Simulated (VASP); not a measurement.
A run of VASP 6.6.1 is set up as follows.

The input INCAR:

```
SYSTEM = Cr
ALGO     = Normal         ! electronic algorithm
EDIFF    = 1E-6           ! SCF threshold, eV
ENCUT    = 500            ! plane-wave cutoff, eV
GGA      = PE             ! functional
GGA_COMPAT= .False.      
ISIF     = 2              ! what is computed and relaxed
ISMEAR   = 0              ! smearing method
LASPH    = .True.         ! aspherical terms in the spheres
LCHARG   = .False.        ! write CHGCAR
LREAL    = .False.        ! projectors in reciprocal space
LWAVE    = .False.        ! write WAVECAR
NBANDS   = 12             ! bands
NELM     = 120            ! most SCF steps
PREC     = Accurate       ! precision mode
SIGMA    = 0.1            ! smearing width, eV
```

KPOINTS

```
k-points
0
Gamma
  20 20 20
  0 0 0
```

POSCAR

```
Cr
1.0
   -1.4239150081      1.4239150081      1.4239150081
    1.4239150081     -1.4239150081      1.4239150081
    1.4239150081      1.4239150081     -1.4239150081
Cr
1
Direct
    0.0000000000      0.0000000000      0.0000000000
```

Potentials or basis: VASP PAW PBE potentials, release 64 (Cr_pv).

Launch:

```bash
$ cat potpaw_PBE.64/Cr_pv/POTCAR > POTCAR
$ mpirun -np 1 vasp_std > vasp.out
```

Task: Estimate the pressure.

Result: -1.3 GPa.

Task: What does it give for the band gap on the k mesh?

Result: Zero (bands 6 and 7 overlap by 3.36 eV).

Caveat: an empty level that is flat over the whole mesh can mark a ghost state of the potentials, or a narrow d or f band; the run has no spin polarisation. Spin polarisation is off, so any magnetic state and its effect on volume and gap are missing.

Timing: the PBE single point behind this took 35 s of wall time on one MPI rank of Intel Xeon (Emerald Rapids). The machine was shared, so the time is rough.
